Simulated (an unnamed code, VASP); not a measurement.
## One calculation of Ag, two programs

Contents of INCAR:

```
ALGO     = Fast           # electronic algorithm
EDIFF    = 1E-6           # SCF threshold, eV
ENCUT    = 520            # plane-wave cutoff, eV
GGA      = PS             # functional
ISIF     = 2              # what is computed and relaxed
ISMEAR   = 0              # smearing method
LASPH    = True           # aspherical terms in the spheres
LCHARG   = True           # write CHGCAR
LELF     = True           # ELF
LREAL    = False          # projectors in reciprocal space
LVHAR    = True         
LWAVE    = False          # write WAVECAR
NBANDS   = 12             # bands
NELM     = 80             # most SCF steps
PREC     = Accurate       # precision mode
SIGMA    = 0.15           # smearing width, eV
```

The input KPOINTS:

```
k-points
0
Gamma
  26 26 26
```

Contents of POSCAR:

```
Ag
1.0
   -1.6528712605      1.6528712605      1.6931851937
    1.6528712605     -1.6528712605      1.6931851937
    1.6528712605      1.6528712605     -1.6931851937
Ag
1
Direct
    0.0000000000      0.0000000000      0.0000000000
```

Input for the unnamed code:

```yaml
crystal:
  lattice:
    - [-1.6528712605, 1.6528712605, 1.6931851937]
    - [1.6528712605, -1.6528712605, 1.6931851937]
    - [1.6528712605, 1.6528712605, -1.6931851937]
  atoms:
    - { symbol: Ag, position: [0.0, 0.0, 0.0] }
basis:
  ecutwfc: 420
kpoints:
  mp_grid: { grid: [26, 26, 26] }
hamiltonian:
  xc: pbesol
scf:
  occupations: { method: gaussian, width: 0.15 }
output:
  forces: true
  stress: true
  eigenvalues: true
```

Change from the starting cell: strain +0.025 along x and y, +0.050 along z, atoms carried along.

Alike in both runs: task single point; functional PBEsol; k mesh 26 × 26 × 26; occupations gaussian, width 0.15 eV; no spin polarisation.

|  | VASP | unnamed code |
| --- | --- | --- |
| version | VASP 6.6.1 | unnamed code |
| potentials or method | VASP PAW PBE potentials, release 64 (Ag) | scalar-relativistic, plane waves, PAW |
| plane-wave cutoff (eV) | 520 | 420 |
| valence electrons in the cell | 11 | 19 |

The unnamed code gave:

```
gap on the k mesh at the Fermi level (eV)                     : none
pressure (GPa)                                                : -8.5
traceless stress, the component that is largest in VASP (GPa) : 0.26
```

Task: Estimate VASP's values.

Result: gap on the k mesh at the Fermi level (eV): none; pressure (GPa): -8.6; traceless stress, the component that is largest in VASP (GPa): 0.25.

VASP's potentials were made for PBE, not for PBEsol. A gap of «none» marks a metal or a gap that the smearing closes. The functional is the same, so the differences come from potentials, cutoffs and numerics. VASP's potentials hold 11 valence electrons a cell and the unnamed code's 19, so a difference there can come from the potentials and not from the codes.

Run times:

- unnamed code: 3.9 s of wall time on 2 threads of an Intel Xeon 6975P-C (Granite Rapids), started by `dft run input.yaml --threads 2 --pin off --max-ram 5120MiB --backend cpu --events-out ev --progress --plain --runs-dir out`.

Each run was timed once on a shared host, so it is rough. A time includes anything else that the run computed. The unnamed code was a development build.
